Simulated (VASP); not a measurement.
Crystal: HgTe.

```
Hg Te
1.0
     4.65544    0.00000    0.00000
    -2.32772    4.03173    0.00000
     0.00000    0.00000   10.42319
Hg Te
3 3
Direct
  0.31614 0.31614 0.00000
  0.00000 0.68386 0.66667
  0.68386 0.00000 0.33333
  0.48557 0.48557 0.50000
  0.00000 0.51443 0.16667
  0.51443 0.00000 0.83333
```

| Quantity | Value |
| --- | --- |
| Program | VASP 6.6.1 |
| Task | relaxation of cell and atoms |
| Functional | PBEsol |
| Potentials or basis | VASP PAW PBE potentials, release 64 (Hg, Te) |
| Cutoff | 600 eV |
| k mesh | 3 × 3 × 2 |
| Occupations | gaussian, width 0.02 eV |
| Spin | no spin polarisation |

At the start: pressure -1.2 GPa; volume 32.61 Å³/atom.

How do energy, volume and symmetry change on relaxing?

Over 24 steps the energy falls by 16.2 meV/atom and the volume is 30.25 Å³/atom (-7.2 %); space group P3_121 (No. 152, to 0.1 Å) before and after.

The path:
```csv
step,energy change (eV),largest force (eV/Å),pressure (GPa),volume (Å³)
1,0.0000,0.0265,-1.24,195.64
2,-0.0312,0.2899,0.41,188.55
3,-0.0316,0.2601,0.23,189.30
4,-0.0463,0.2134,0.14,188.75
5,-0.0693,0.0879,-0.04,187.04
6,-0.0699,0.0929,-0.07,186.68
7,-0.0737,0.0914,-0.05,185.94
8,-0.0826,0.0865,0.14,183.71
9,-0.0862,0.0668,0.59,179.29
10,-0.0874,0.0748,0.43,180.74
11,-0.0895,0.0685,0.23,181.12
12,-0.0903,0.0963,-0.20,181.99
13,-0.0906,0.0713,-0.05,181.69
14,-0.0914,0.0677,-0.05,181.67
15,-0.0934,0.0576,-0.03,181.61
16,-0.0961,0.0386,0.01,181.50
17,-0.0966,0.0192,0.08,181.27
18,-0.0972,0.0181,0.05,181.37
19,-0.0973,0.0261,-0.03,181.90
20,-0.0973,0.0300,-0.10,182.13
21,-0.0973,0.0281,-0.09,182.00
22,-0.0973,0.0274,-0.09,181.95
23,-0.0973,0.0267,-0.07,181.92
24,-0.0974,0.0070,0.04,181.51
```

Final structure:
```
Hg Te
1.0
     4.61081    0.00000    0.00000
    -2.30540    3.99308    0.00000
     0.00000    0.00000    9.85854
Hg Te
3 3
Direct
  0.35085 0.35085 0.00000
  0.00000 0.64915 0.66667
  0.64915 0.00000 0.33333
  0.46093 0.46093 0.50000
  0.00000 0.53907 0.16667
  0.53907 0.00000 0.83333
```

Caveat: the k points lie up to 0.52 Å⁻¹ apart in the final cell; the PAW data sets were made with another functional, which shifts forces and pressure a little.

Timing: the PBEsol cell relaxation behind this (6 atoms in its input) took 13 min of wall time on one MPI rank of AMD EPYC 7R13 (Zen 3). Command: `mpirun -np 1 vasp_std > vasp.out`. The host was shared with other jobs, which can slow a run.
